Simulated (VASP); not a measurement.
Write the native input for VASP 6.6.1 that does the following.

| Quantity | Value |
| --- | --- |
| Task | single point |
| Functional | PBE |
| Potentials or basis | VASP PAW PBE potentials, release 64 (Cr_pv, O) |
| Cutoff | 600 eV |
| k mesh | 18 × 18 × 8 |
| Occupations | gaussian, width 0.1 eV |
| Spin | collinear spin, ferromagnetic start |
| Starting moments | [0.91, 0.0, 0.0] μB |
| Fixed moment | 1 μB |
| Dipole correction | no |
| Further INCAR settings | ALGO = Normal; EDIFF = 1e-06; NBANDS = 23 |

The structure of CrO2 lies in POSCAR:

```
CrO2
1.0
    2.8937217999      0.0000000000      0.0000000000
   -1.4468609000      2.5060365902      0.0000000000
    0.0000000000      0.0000000000      5.3431273234
Cr O
1 2
Direct
    0.0000000000      0.0000000000      0.0000000000
    0.3333333333      0.6666666667      0.1774269764
    0.6666666667      0.3333333333      0.8225730236
```

The input as run:

INCAR

```
PREC = Accurate ; ENCUT = 600
EDIFF = 1E-6 ; ISMEAR = 0
SIGMA = 0.1 ; LREAL = F
LASPH = T ; NELM = 200
ALGO = Normal ; ISIF = 2
LWAVE = F ; LCHARG = F
ISPIN = 2 ; MAGMOM = 0.91 0 0
LORBIT = 11 ; NUPDOWN = 1.0
LMAXMIX = 4 ; GGA = PE
NBANDS = 23 ; GGA_COMPAT = F
```

KPOINTS

```
regular mesh
0
Gamma
  18 18 8
```

Potentials or basis: VASP PAW PBE potentials, release 64 (Cr_pv, O).

Command:

```sh
$ cat potpaw_PBE.64/Cr_pv/POTCAR potpaw_PBE.64/O/POTCAR > POTCAR
$ mpirun -np 1 vasp_std > vasp.out
```

It gave:

- Pressure: -0.8 GPa
- Largest force: 0.152 eV/Å
- Net moment: 1.00 μB per cell
- Site moments: Cr +0.99; O -0.01 μB
- Valence electrons inside the program's atomic spheres: Cr 10.88; O 5.00

Caveat: the total moment is fixed, so each spin has its own Fermi level and the state may be an excited one; a cell with one magnetic atom can't hold antiferromagnetic order, which such compounds often take.

Wall time 21 min on 1 thread of Oxide Virtual Turin-like Processor (shared host), peak memory 0.48 GiB.
